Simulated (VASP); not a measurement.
A run of VASP 6.6.1 is set up as follows.

INCAR

```
ALGO = Fast
EDIFF = 1E-7
ENCUT = 520
GGA = PE
ISIF = 2
ISMEAR = 0
LASPH = True
LCHARG = True
LELF = True
LREAL = False
LVHAR = True
LWAVE = False
NBANDS = 34
NELM = 100
PREC = Accurate
SIGMA = 0.2
```

File KPOINTS:

```
k-points
0
Gamma
  6 6 6
```

The input POSCAR:

```
Ca2Si3N3
1.0
    3.5096181884      2.0262790059      2.8149272176
   -3.5096181884      2.0262790059      2.8149272176
    0.0000000000     -4.0525580117      2.8149272176
Ca Si N
2 3 3
Direct
    0.8198506767      0.8198506767      0.8198506767
    0.1801493233      0.1801493233      0.1801493233
    0.3067399242      0.5000000000      0.6932600758
    0.6932600758      0.3067399242      0.5000000000
    0.5000000000      0.6932600758      0.3067399242
    0.6925986700      1.0000000000      0.3074013300
    0.3074013300      0.6925986700      1.0000000000
    1.0000000000      0.3074013300      0.6925986700
```

Potentials or basis: VASP PAW PBE potentials, release 64 (Ca_sv, Si, N).

The run is started by

```console
$ cat potpaw_PBE.64/Ca_sv/POTCAR potpaw_PBE.64/Si/POTCAR potpaw_PBE.64/N/POTCAR > POTCAR
$ mpirun -np 1 vasp_std > vasp.out
```

**Question.** Estimate the largest force.

**Answer.** 0.023 eV/Å.

**Question.** Predict the pressure.

**Answer.** 0.1 GPa.

**Question.** Estimate the band gap on the k mesh.

**Answer.** Zero (an odd number of electrons rules out a gap without spin polarisation).

Forces on the atoms (eV/Å):
```
Ca   0.000  0.000  0.004
Ca   0.000  0.000 -0.004
Si   0.001  0.003  0.000
Si  -0.003  0.000  0.000
Si   0.001 -0.003  0.000
N   -0.011 -0.019  0.000
N    0.023  0.000  0.000
N   -0.011  0.019  0.000
```

Caveat: an odd number of electrons without spin polarisation forces a metal; a magnetic or distorted state may lie lower.

Time and hardware: the PBE single point behind this (8 atoms in its input) needed 2.7 min on one MPI rank of virtual AMD Turin. The host was shared with other jobs.
